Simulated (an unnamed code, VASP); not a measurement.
# Two plane-wave programs on InP

INCAR

```
SYSTEM = InP
PREC = Accurate
ENCUT = 500
EDIFF = 1E-6
ISMEAR = 1
SIGMA = 0.1
LREAL = .FALSE.
LASPH = .TRUE.
NELM = 120
ALGO = Normal
ISIF = 2
LWAVE = .FALSE.
LCHARG = .FALSE.
GGA = PE
NBANDS = 16
GGA_COMPAT = .FALSE.
```

Contents of KPOINTS:

```
Automatic mesh
0
G
  3 3 3
  0 0 0
```

Contents of POSCAR:

```
InP
1.0
    0.0000000000      2.9305000000      2.9305000000
    2.9305000000      0.0000000000      2.9305000000
    2.9305000000      2.9305000000      0.0000000000
In P
1 1
Direct
    0.0032887639      0.0016842897     -0.0061756218
    0.2378084055      0.2437562446      0.2728931411
```

Input for the unnamed code:

```yaml
crystal:
  lattice:
    - [0.0, 2.9305, 2.9305]
    - [2.9305, 0.0, 2.9305]
    - [2.9305, 2.9305, 0.0]
  atoms:
    - { symbol: In, position: [0.003288763903329747, 0.0016842896641505688, -0.0061756217817587914] }
    - { symbol: P, position: [0.23780840551953605, 0.24375624456260894, 0.27289314109289997] }
basis:
  ecutwfc: 550.0
kpoints:
  mp_grid:
    grid: [3, 3, 3]
hamiltonian:
  xc: pbe
  pseudopotentials:
    kind: paw
scf:
  occupations:
    method: methfessel_paxton
output:
  forces: true
```

Alike in both runs: task single point; functional PBE; k mesh 3 × 3 × 3; no spin polarisation.

|  | VASP | unnamed code |
| --- | --- | --- |
| version | VASP 6.6.1 | unnamed code |
| potentials or method | VASP PAW PBE potentials, release 64 (In_d, P), cutoff 500 eV | plane waves, PAW |
| occupations | methfessel-paxton of order 1, width 0.1 eV | methfessel-paxton of order 1 |
| valence electrons in the cell | 18 | 18 |

The unnamed code gave:

| Property | Result |
| --- | --- |
| rms of the force components (eV/Å) | 0.578 |

Q: Estimate VASP's values.

A: rms of the force components (eV/Å): 0.572.

Atom by atom the forces differ by 0.007 eV/Å (rms over components).

The k mesh is coarse, so the values compare programs but aren't converged.
